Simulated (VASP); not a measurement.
# HfN (Fm-3m) in VASP: further runs

The runs below take HfN through single point, with PBE.

Program: VASP 6.6.1. These are calculated values, not measurements. Logs are shortened: lines on timing, memory, paths and dates and some standing lists are left out, and cuts for length are marked.

### 1 The cell of the first run

It takes space group Fm-3m (No. 225, cubic). Conventional cell: a = 4.512 Å, b = 4.512 Å, c = 4.512 Å, α = 90.00°, β = 90.00°, γ = 90.00°. Within 3.0 Å of Hf (site symmetry m-3m) lie 6 N at 2.26 Å. N (site symmetry m-3m) has 6 Hf at 2.26 Å within 3.0 Å.

### 2 Single point, PBE

Contents of INCAR:

```
PREC     = Accurate       # precision mode
ENCUT    = 600            # plane-wave cutoff, eV
EDIFF    = 1E-6           # SCF threshold, eV
ISMEAR   = 0              # smearing method
SIGMA    = 0.1            # smearing width, eV
LREAL    = False          # projectors in reciprocal space
LASPH    = True           # aspherical terms in the spheres
NELM     = 120            # most SCF steps
ALGO     = Normal         # electronic algorithm
ISIF     = 2              # what is computed and relaxed
LWAVE    = False          # write WAVECAR
LCHARG   = False          # write CHGCAR
GGA      = PE             # functional
NBANDS   = 14             # bands
GGA_COMPAT= False
```

Contents of KPOINTS:

```
Automatic mesh
0
Gamma
  26 26 26
```

Contents of POSCAR:

```
HfN
1.0
    0.0000000000      2.2560000000      2.2560000000
    2.2560000000      0.0000000000      2.2560000000
    2.2560000000      2.2560000000      0.0000000000
Hf N
1 1
Direct
    0.0000000000      0.0000000000      0.0000000000
    0.5000000000      0.5000000000      0.5000000000
```

Potentials or basis: VASP PAW PBE potentials, release 64 (Hf_pv, N).

Launch:

```sh
cat potpaw_PBE.64/Hf_pv/POTCAR potpaw_PBE.64/N/POTCAR > POTCAR
mpirun -np 1 vasp_std > vasp.out
```

OUTCAR:

```text
PREC = Accurate
   ENCUT = 600
   EDIFF = 1E-6
   ISMEAR = 0
   LREAL = False
   LASPH = True
   NELM = 120
   ISIF = 2
   GGA = PE

 ion  position               nearest neighbor table
   1  0.000  0.000  0.000-   2 2.26   2 2.26   2 2.26   2 2.26   2 2.26   2 2.26
   2  0.500  0.500  0.500-   1 2.26   1 2.26   1 2.26   1 2.26   1 2.26   1 2.26

  LATTYP: Found a face centered cubic cell.
 ALAT       =     4.5120000000

  Lattice vectors:

 A1 = (   0.0000000000,   2.2560000000,   2.2560000000)
 A2 = (   2.2560000000,   0.0000000000,   2.2560000000)
 A3 = (   2.2560000000,   2.2560000000,   0.0000000000)

Analysis of symmetry for initial positions (statically):
=====================================================================
 Subroutine PRICEL returns:
 Original cell was already a primitive cell.

 Routine SETGRP: Setting up the symmetry group for a
 face centered cubic supercell.

 Subroutine GETGRP returns: Found 48 space group operations
 (whereof 48 operations were pure point group operations)
 out of a pool of 48 trial point group operations.

The static configuration has the point symmetry O_h .

Analysis of symmetry for dynamics (positions and initial velocities):
=====================================================================
 Subroutine PRICEL returns:
 Original cell was already a primitive cell.

 Routine SETGRP: Setting up the symmetry group for a
 face centered cubic supercell.

 Subroutine GETGRP returns: Found 48 space group operations
 (whereof 48 operations were pure point group operations)
 out of a pool of 48 trial point group operations.

The dynamic configuration has the point symmetry O_h .

 Subroutine INISYM returns: Found 48 space group operations
 (whereof 48 operations are pure point group operations),
 and found     1 'primitive' translations

----------------------------------------------------------------------------------------

                                     Primitive cell

  volume of cell :      22.9640

  direct lattice vectors                    reciprocal lattice vectors
     0.000000000  2.256000000  2.256000000    -0.221631206  0.221631206  0.221631206
     2.256000000  0.000000000  2.256000000     0.221631206 -0.221631206  0.221631206
     2.256000000  2.256000000  0.000000000     0.221631206  0.221631206 -0.221631206

  length of vectors
     3.190465797  3.190465797  3.190465797     0.383876509  0.383876509  0.383876509

  position of ions in fractional coordinates (direct lattice)
     0.000000000  0.000000000  0.000000000
     0.500000000  0.500000000  0.500000000

  ion indices of the primitive-cell ions
   primitive index   ion index
                 1           1
                 2           2

----------------------------------------------------------------------------------------

 KPOINTS: Automatic mesh

Automatic generation of k-mesh.
 Grid dimensions read from file:
 generate k-points for:   26   26   26

 Generating k-lattice:

  Cartesian coordinates                     Fractional coordinates (reciprocal lattice)
    -0.008524277  0.008524277  0.008524277     0.038461538  0.000000000  0.000000000
     0.008524277 -0.008524277  0.008524277     0.000000000  0.038461538  0.000000000
     0.008524277  0.008524277 -0.008524277     0.000000000  0.000000000  0.038461538

  Length of vectors
     0.014764481  0.014764481  0.014764481

  Shift w.r.t. Gamma in fractional coordinates (k-lattice)
     0.000000000  0.000000000  0.000000000

 Subroutine IBZKPT returns following result:
 ===========================================

 Found    511 irreducible k-points:

 Following reciprocal coordinates:
            Coordinates               Weight
  0.000000  0.000000  0.000000      1.000000
  0.038462  0.000000  0.000000      8.000000
  0.076923  0.000000  0.000000      8.000000
  0.115385  0.000000  0.000000      8.000000
  0.153846  0.000000  0.000000      8.000000
  0.192308  0.000000  0.000000      8.000000
[... 16 lines left out ...]
  0.346154  0.038462  0.000000     24.000000
  0.384615  0.038462  0.000000     24.000000
 [... further k-points ...]
   k-points           NKPTS =    511   k-points in BZ     NKDIM =    511   number of bands    NBANDS=     14
   number of dos      NEDOS =    301   number of ions     NIONS =      2
   total plane-waves  NPLWV =  21952
   dimension x,y,z NGX =    28 NGY =   28 NGZ =   28
   dimension x,y,z NGXF=    56 NGYF=   56 NGZF=   56
   ions per type =               1   1
   NGX,Y,Z   is equivalent  to a cutoff of  14.59, 14.59, 14.59 a.u.
   NGXF,Y,Z  is equivalent  to a cutoff of  29.18, 29.18, 29.18 a.u.
 SYSTEM =  unknown system
   PREC   = accura    normal or accurate (medium, high low for compatibility)
   ISTART =      0    job   : 0-new  1-cont  2-samecut
   ICHARG =      2    charge: 1-file 2-atom 10-const
   ISPIN  =      1    spin polarized calculation?
   LNONCOLLINEAR =      F non collinear calculations
   LSORBIT =      F    spin-orbit coupling
   LASPH  =      T    aspherical Exc in radial PAW
   ENCUT  =  600.0 eV  44.10 Ry    6.64 a.u.   6.37  6.37  6.37*2*pi/ulx,y,z
   NELM   =    120;   NELMIN=  2; NELMDL= -5     # of ELM steps
   EDIFF  = 0.1E-05   stopping-criterion for ELM
   LREAL  =      F    real-space projection
   EDIFFG = 0.1E-04   stopping-criterion for IOM
   NSW    =      0    number of steps for IOM
   IBRION =     -1    ionic relax: 0-MD 1-quasi-New 2-CG
   NFREE  =      0    steps in history (QN), initial steepest desc. (CG)
   ISIF   =      2    stress and relaxation
   ISYM   =      2    0-nonsym 1-usesym 2-fastsym
   POTIM  = 0.5000    time-step for ionic-motion
   TEBEG  =    0.0;   TEEND  =   0.0 temperature during run
   PSTRESS=    0.0 pullay stress
   NELECT =      15.0000    total number of electrons
   NUPDOWN=      -1.0000    fix difference up-down
   EMIN   =  10.00;   EMAX   =-10.00  energy-range for DOS
   EFERMI =   0.00;   METHOD = LEGACY
   ISMEAR =     0;   SIGMA  =   0.10  broadening in eV -4-tet -1-fermi 0-gaus
   EFERMI_NEDOS =   21; number of points for ismear=-14 and -15
   IALGO  =     38    algorithm
   IMIX   =      4    mixing-type and parameters
     AMIX     =   0.40;   BMIX     =  1.00
     AMIX_MAG =   1.60;   BMIX_MAG =  1.00
  volume/ion in A,a.u.               =      11.48        77.48
  Fermi-wavevector in a.u.,A,eV,Ry     =   1.420440  2.684242 27.451783  2.017649
  Thomas-Fermi vector in A             =   2.541355
   LORBIT       =      0    0 simple, 1 ext, 2 COOP (PROOUT), +10 PAW based schemes
   GGA     = PE    functional components
   LHFCALC =     F    Hartree Fock is set to
   AEXX    =    0.0000 exact exchange contribution
   IVDW    =     0    specifies the selected vdW correction
   LEPSILON=     F    determine dielectric tensor
   LRPA    =     F    only Hartree local field effects (RPA)
 non-spin polarized calculation
 Gauss-broadening in eV      SIGMA  =   0.10
  energy-cutoff  :      600.00
  volume of cell :       22.96
 maximum number of plane-waves:       785
 NGX is ok and might be reduce to    28

 number of electron      15.0000002 magnetization

 Free energy of the ion-electron system (eV)
  ---------------------------------------------------
  ext. energy  EPLUGINS =         0.00000000
  ---------------------------------------------------
  free energy    TOTEN  =       -21.75639299 eV

  energy without entropy =      -21.75355042  energy(sigma->0) =      -21.75497171

 E-fermi :   8.4340     XC(G=0): -12.7534

 val. band max:        8.4201832796   @ k =   0.4615   0.1923   0.0385
 cond. band min:       8.4381287445   @ k =  -0.1154   0.0769   0.0000
 fundamental gap:      0.0179454648
 Fermi energy:         8.4340259964

 k-point     1 :       0.0000    0.0000    0.0000
  band No.  band energies     occupation
      1     -22.7151      2.00000
      2     -22.7151      2.00000
      3     -22.7151      2.00000
      4      -9.1148      2.00000
      5       5.3867      2.00000
      6       5.3867      2.00000
      7       5.3867      2.00000
      8       8.0726      2.00000
      9       8.0726      2.00000
     10       8.0726      2.00000
     11      10.2552      0.00000
     12      10.3999      0.00000
     13      10.3999      0.00000
     14      17.9953      0.00000

 k-point     2 :       0.0385    0.0000    0.0000
  band No.  band energies     occupation
      1     -22.7308      2.00000
      2     -22.7164      2.00000
      3     -22.7164      2.00000
      4      -9.0800      2.00000
      5       5.2230      2.00000
      6       5.2929      2.00000
      7       5.2929      2.00000
      8       8.1212      1.99999
      9       8.1256      1.99999
     10       8.1256      1.99999
     11      10.3689      0.00000
     12      10.5188      0.00000
     13      10.5188      0.00000
     14      18.1138      0.00000

 k-point     3 :       0.0769    0.0000    0.0000
  band No.  band energies     occupation
      1     -22.7765      2.00000
      2     -22.7202      2.00000
      3     -22.7202      2.00000
      4      -8.9774      2.00000
      5       4.7975      2.00000
      6       5.0422      2.00000
      7       5.0422      2.00000
      8       8.2278      1.99647
      9       8.2733      1.97694
     10       8.2733      1.97694
     11      10.6886      0.00000
     12      10.8545      0.00000
     13      10.8545      0.00000
     14      18.4595      0.00000

 k-point     4 :       0.1154    0.0000    0.0000
  band No.  band energies     occupation
      1     -22.8489      2.00000
      2     -22.7262      2.00000
      3     -22.7262      2.00000
      4      -8.8119      2.00000
      5       4.2239      2.00000
      6       4.6971      2.00000
      7       4.6971      2.00000
      8       8.3475      1.77901
      9       8.4978      0.36675
     10       8.4978      0.36675
     11      11.1580      0.00000
     12      11.3575      0.00000
     13      11.3575      0.00000
     14      19.0029      0.00000

 k-point     5 :       0.1538    0.0000    0.0000
  band No.  band energies     occupation
      1     -22.9425      2.00000
      2     -22.7342      2.00000
      3     -22.7342      2.00000
      4      -8.5912      2.00000
      5       3.5831      2.00000
      6       4.3120      2.00000
      7       4.3120      2.00000
      8       8.4802      0.51335
      9       8.7887      0.00000
     10       8.7887      0.00000
     11      11.7114      0.00000
[... 276 lines left out ...]
 k-point    22 :       0.3077    0.0385    0.0000
  band No.  band energies     occupation
      1     -23.3564      2.00000
      2     -22.7850      2.00000
      3     -22.7685      2.00000
      4      -7.4884      2.00000
      5       1.2456      2.00000
      6       2.9343      2.00000
      7       3.1279      2.00000
      8       9.1669      0.00000
      9      10.2968      0.00000
     10      10.5985      0.00000
     11      13.5021      0.00000
     12      14.2631      0.00000
     13      15.1192      0.00000
     14      20.6410      0.00000

 k-point    23 :       0.3462    0.0385    0.0000
  band No.  band energies     occupation
      1     -23.4582      2.00000
      2     -22.7936      2.00000
      3     -22.7795      2.00000
      4      -7.1779      2.00000
      5       0.7289      2.00000
      6       2.6818      2.00000
      7       2.8494      2.00000
      8       9.5662      0.00000
      9      10.7738      0.00000
     10      11.0697      0.00000
     11      13.7838      0.00000
     12      14.9923      0.00000
     13      15.7544      0.00000
     14      20.6154      0.00000

 k-point    24 :       0.3846    0.0385    0.0000
  band No.  band energies     occupation
      1     -23.5450      2.00000
      2     -22.8002      2.00000
      3     -22.7899      2.00000
      4      -6.8925      2.00000
      5       0.2821      2.00000
      6       2.4837      2.00000
      7       2.6185      2.00000
      8      10.0292      0.00000
      9      11.2445      0.00000
     10      11.5090      0.00000
     11      13.8376      0.00000
     12      15.6873      0.00000
     13      16.3353      0.00000
     14      20.5506      0.00000

 [... further k-points ...]
[... 5 lines left out ...]
  --------------------------------------------------------------------------------------
  -------------------------------------------------------------------------------------
  Total        0.5797396      0.5797396      0.5797396     -0.0000000      0.0000000     -0.0000000
  in kB       40.4479291     40.4479291     40.4479291     -0.0000000      0.0000000     -0.0000000
  external PRESSURE =      40.4479291 kB  Pullay stress =       0.0000000 kB

 VOLUME and BASIS-vectors are now :
 -----------------------------------------------------------------------------
  energy-cutoff  :      600.00
  volume of cell :       22.96
      direct lattice vectors                 reciprocal lattice vectors
     0.000000000  2.256000000  2.256000000    -0.221631206  0.221631206  0.221631206
     2.256000000  0.000000000  2.256000000     0.221631206 -0.221631206  0.221631206
     2.256000000  2.256000000  0.000000000     0.221631206  0.221631206 -0.221631206

 POSITION                                       TOTAL-FORCE (eV/Angst)
 -----------------------------------------------------------------------------------
      0.00000      0.00000      0.00000         0.000000      0.000000     -0.000000
      2.25600      2.25600      2.25600         0.000000      0.000000      0.000000
 -----------------------------------------------------------------------------------
    total drift:                                0.000000      0.000000      0.000000

  FREE ENERGIE OF THE ION-ELECTRON SYSTEM (eV)
  ---------------------------------------------------
  free  energy   TOTEN  =       -21.7563929949 eV

  energy  without entropy=      -21.7535504191  energy(sigma->0) =      -21.75497171
```

Wall time 4 min (1 thread of Intel Xeon (Emerald Rapids), shared host); peak memory 0.34 GiB.

Results:

```yaml
Free_energy: -21.7564 eV
Pressure: 4.0 GPa
Band_gap_on_the_k_mesh: zero (an odd number of electrons rules out a gap without spin polarisation)
```

Levels at points of the mesh, in eV from the Fermi level:
```csv
k point,band 4,band 5,band 6,band 7,band 8,band 9,band 10,band 11,band 12,band 13
"(0.00, 0.00, 0.00)",-17.55,-3.05,-3.05,-3.05,-0.36,-0.36,-0.36,1.82,1.97,1.97
"(0.50, 0.00, 0.00)",-14.81,-8.92,-6.22,-6.22,3.28,3.71,3.71,4.44,8.87,8.87
"(0.50, 0.50, 0.00)",-16.46,-5.43,-3.84,-3.71,-3.71,4.11,5.54,5.54,5.63,8.04
```

Caveat: the cell stands under pressure; spin-orbit coupling is left out, which moves the levels of the heavy elements; an odd number of electrons without spin polarisation forces a metal; a magnetic or distorted state may lie lower.

### 3 Single point, PBE

Contents of INCAR:

```
SYSTEM = HfN
PREC     = Accurate       ! precision mode
ENCUT    = 600            ! plane-wave cutoff, eV
EDIFF    = 1E-6           ! SCF threshold, eV
ISMEAR   = 0              ! smearing method
SIGMA    = 0.1            ! smearing width, eV
LREAL    = .False.        ! projectors in reciprocal space
LASPH    = .True.         ! aspherical terms in the spheres
NELM     = 120            ! most SCF steps
ALGO     = Normal         ! electronic algorithm
ISIF     = 2              ! what is computed and relaxed
LWAVE    = .False.        ! write WAVECAR
LCHARG   = .True.         ! write CHGCAR
GGA      = PE             ! functional
LELF     = .True.         ! ELF
LVHAR    = .True.       
NBANDS   = 14             ! bands
GGA_COMPAT= .False.
```

Contents of KPOINTS:

```
Automatic mesh
0
Gamma
  22 22 22
  0 0 0
```

POSCAR is that of step 2.

Potentials or basis: VASP PAW PBE potentials, release 64 (Hf_pv, N).

Launch:

```sh
cat potpaw_PBE.64/Hf_pv/POTCAR potpaw_PBE.64/N/POTCAR > POTCAR
mpirun -np 1 vasp_std > vasp.out
```

Run time: 4.6 min. Hardware: 1 thread of Intel Xeon 8481C, shared host; peak memory 0.27 GiB.

It converged, with:

```yaml
Free_energy: -21.7566 eV
Pressure: 4.0 GPa
Band_gap_on_the_k_mesh: zero (an odd number of electrons rules out a gap without spin polarisation)
```

Levels at points of the mesh, in eV from the Fermi level:
| k point | band 5 | band 6 | band 7 | band 8 | band 9 | band 10 | band 11 | band 12 |
| --- | --- | --- | --- | --- | --- | --- | --- | --- |
| (0.00, 0.00, 0.00) | -3.04 | -3.04 | -3.04 | -0.36 | -0.36 | -0.36 | 1.83 | 1.97 |
| (0.50, 0.00, 0.00) | -8.92 | -6.21 | -6.21 | 3.29 | 3.72 | 3.72 | 4.44 | 8.87 |
| (0.50, 0.50, 0.00) | -5.42 | -3.83 | -3.71 | -3.71 | 4.11 | 5.55 | 5.55 | 5.63 |

Caveat: the cell stands under pressure; spin-orbit coupling is left out, which moves the levels of the heavy elements; an odd number of electrons without spin polarisation forces a metal; a magnetic or distorted state may lie lower.

### 4 Single point, PBE

Contents of INCAR:

```
  PREC = Accurate
  ENCUT = 600
  EDIFF = 1E-6
  ISMEAR = 0
  SIGMA = 0.1
  LREAL = F
  LASPH = T
  NELM = 120
  ALGO = Normal
  ISIF = 2
  LWAVE = F
  LCHARG = F
  GGA = PE
  NBANDS = 14
  GGA_COMPAT = F
```

Contents of KPOINTS:

```
Automatic mesh
0
Gamma
  12 12 12
```

POSCAR is that of step 3.

Launch:

```sh
cat potpaw_PBE.64/Hf_pv/POTCAR potpaw_PBE.64/N/POTCAR > POTCAR
mpirun -np 1 vasp_std > vasp.out
```

It took 26 s on 1 thread of Intel Xeon (Emerald Rapids), shared host; peak memory 0.18 GiB.

It converged, with:

```
Free energy            : -21.7636 eV
Pressure               : 4.0 GPa
Band gap on the k mesh : zero (an odd number of electrons rules out a gap without spin polarisation)
```

Levels at points of the mesh, in eV from the Fermi level:
| k point | band 5 | band 6 | band 7 | band 8 | band 9 | band 10 | band 11 | band 12 |
| --- | --- | --- | --- | --- | --- | --- | --- | --- |
| (0.00, 0.00, 0.00) | -3.06 | -3.06 | -3.06 | -0.37 | -0.37 | -0.37 | 1.81 | 1.96 |
| (0.50, 0.00, 0.00) | -8.93 | -6.23 | -6.23 | 3.28 | 3.71 | 3.71 | 4.43 | 8.86 |
| (0.50, 0.50, 0.00) | -5.44 | -3.84 | -3.72 | -3.72 | 4.10 | 5.54 | 5.54 | 5.62 |

Caveat: the cell stands under pressure; spin-orbit coupling is left out, which moves the levels of the heavy elements; an odd number of electrons without spin polarisation forces a metal; a magnetic or distorted state may lie lower.

### 5 The runs side by side

| k mesh | gap on the mesh (eV) | pressure (GPa) |
| --- | --- | --- |
| 26 × 26 × 26 | none | 4.0 |
| 22 × 22 × 22 | none | 4.0 |
| 12 × 12 × 12 | none | 4.0 |

Alike in all rows: task single point; level PBE; potentials or basis VASP PAW PBE potentials, release 64 (Hf_pv, N); no spin polarisation; cell as given; cutoff (eV) 600; smearing gaussian 0.1 eV.

Caveats: the cell stands under pressure; spin-orbit coupling is left out, which moves the levels of the heavy elements; an odd number of electrons without spin polarisation forces a metal; a magnetic or distorted state may lie lower.

Absolute energies hang on the potentials; compare differences alone.

The gap in the log of VASP goes by the Fermi energy; the results here count the filled bands.